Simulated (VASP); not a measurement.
## Na: single point with LDA

Na:

```
CELL_PARAMETERS angstrom
0.00000 -3.62051 0.00000
-3.62051 0.00000 0.00000
0.00000 0.00000 -5.08416
ATOMIC_POSITIONS crystal
Na 0.50000 0.55461 0.50000
Na 0.00000 0.94539 0.00000
```

This cell differs from its parent crystal: atoms displaced along a vibrational mode.

| Item | Value |
| --- | --- |
| Program | VASP 6.6.1 |
| Task | single point |
| Functional | LDA |
| Potentials or basis | VASP PAW LDA potentials, release 64 (Na_pv) |
| Cutoff | 520 eV |
| k mesh | 12 × 12 × 10 |
| Occupations | gaussian, width 0.15 eV |
| Spin | no spin polarisation |

| Quantity | Value |
| --- | --- |
| Pressure | 0.1 GPa |
| Largest force | 0.158 eV/Å |
| Band gap on the k mesh | zero (bands 7 and 8 overlap by 5.10 eV) |

Forces in eV/Å, atoms in the order of the input:
```
Na   0.158  0.000  0.000
Na  -0.158  0.000  0.000
```

Stress tensor (GPa, compression positive):
```
-0.19  0.00  0.00
 0.00  0.18  0.00
 0.00  0.00  0.28
```

Levels at points of the mesh, in eV from the Fermi level:
| k point | band 4 | band 5 | band 6 | band 7 | band 8 | band 9 | band 10 | band 11 |
| --- | --- | --- | --- | --- | --- | --- | --- | --- |
| (0.00, 0.00, 0.00) | -24.88 | -24.88 | -24.88 | -3.51 | 1.94 | 2.51 | 6.59 | 7.53 |
| (0.50, 0.00, 0.00) | -24.90 | -24.88 | -24.88 | -0.62 | -0.62 | 4.48 | 4.48 | 5.48 |
| (0.00, 0.50, 0.00) | -24.89 | -24.88 | -24.88 | -0.67 | -0.57 | 4.40 | 4.58 | 5.45 |
| (0.50, 0.50, 0.00) | -24.90 | -24.89 | -24.89 | 1.88 | 1.88 | 2.41 | 2.41 | 6.60 |
| (0.00, 0.00, 0.50) | -24.89 | -24.88 | -24.88 | -2.02 | -2.02 | 7.92 | 7.92 | 8.60 |
| (0.50, 0.00, 0.50) | -24.88 | -24.88 | -24.88 | 0.59 | 0.59 | 1.03 | 1.03 | 10.63 |
| (0.00, 0.50, 0.50) | -24.88 | -24.88 | -24.88 | 0.60 | 0.60 | 1.01 | 1.01 | 10.65 |
| (0.50, 0.50, 0.50) | -24.91 | -24.89 | -24.89 | 3.08 | 3.08 | 3.18 | 3.18 | 3.32 |

Wall time 94 s on 1 thread of Intel(R) Xeon(R) 6975P-C (Granite Rapids), with other jobs on the host, peak memory 0.3 GiB.

Caveat: the cell differs from its parent crystal (atoms displaced along a vibrational mode).
